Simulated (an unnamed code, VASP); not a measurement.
**Two plane-wave programs on TiN**

POSCAR

```
TiN
1.0
    0.0000000000      2.1372022166      2.1372022166
    2.1372022166      0.0000000000      2.1372022166
    2.1372022166      2.1372022166      0.0000000000
Ti N
1 1
Direct
    0.0000000000      0.0000000000      0.0000000000
    0.5000000000      0.5000000000      0.5000000000
```

INCAR.step1

```
PREC = Accurate
ENCUT = 1460
ISMEAR = 0
SIGMA = 0.1
LREAL = False
LASPH = True
NELM = 120
NBANDS = 16
GGA = PE
ALGO = Normal
EDIFF = 1E-5
LWAVE = True
LCHARG = False
GGA_COMPAT = False
```

File INCAR.step2:

```
PREC = Accurate
ENCUT = 1460
EDIFF = 1E-6
ISMEAR = 0
SIGMA = 0.1
LREAL = False
LASPH = True
NELM = 120
ALGO = Normal
ISIF = 2
LWAVE = False
LCHARG = True
METAGGA = R2SCAN
LMIXTAU = True
LELF = True
LVHAR = True
NBANDS = 16
ISTART = 1
GGA_COMPAT = False
```

File KPOINTS:

```
Automatic mesh
0
Gamma
  18 18 18
```

Input for the unnamed code:

```yaml
crystal:
  lattice:
    - [0.0, 2.1372022166, 2.1372022166]
    - [2.1372022166, 0.0, 2.1372022166]
    - [2.1372022166, 2.1372022166, 0.0]
  atoms:
    - { symbol: Ti, position: [0.0, 0.0, 0.0] }
    - { symbol: "N", position: [0.5, 0.5, 0.5] }
basis:
  ecutwfc: 500
kpoints:
  mp_grid: { grid: [18, 18, 18] }
hamiltonian:
  xc: r2scan
scf:
  occupations: { method: gaussian, width: 0.1 }
output:
  forces: true
  stress: true
  eigenvalues: true
```

Alike in both runs: task single point; functional r2SCAN; k mesh 18 × 18 × 18; occupations gaussian, width 0.1 eV; no spin polarisation.

|  | VASP | unnamed code |
| --- | --- | --- |
| version | VASP 6.6.1 | unnamed code |
| potentials or method | VASP PAW PBE potentials, release 64 (Ti_sv, N_h) | scalar-relativistic, plane waves, PAW |
| plane-wave cutoff (eV) | 1460 | 500 |
| valence electrons in the cell | 17 | 17 |

```csv
,VASP,unnamed code,unnamed code less VASP
gap on the k mesh at the Fermi level (eV),none,none,-
pressure (GPa),-6.9,-8.2,-1.32
```

VASP's potentials were made for PBE, not for r2SCAN. A gap of «none» marks a metal or a gap that the smearing closes. The functional is the same, so the differences come from potentials, cutoffs and numerics.

Time and hardware:

|  | unnamed code | VASP |
| --- | --- | --- |
| wall time | 5.8 s | not given |
| run on | 1 thread | 1 core |
| processor | Arm Neoverse V2 | Intel Xeon Platinum 8488C (Sapphire Rapids) |
| launch command | `dft run input.yaml --threads 1 --pin off --max-ram 2560MiB --backend cpu --events-out ev --progress --plain --runs-dir out` | `mpirun -np 1 vasp_std > vasp.out` |

Each time is that of a single run on a host shared with other jobs, which can slow it. A time includes anything else that the run computed. The unnamed code was a development build. These times show the scale of the cost.
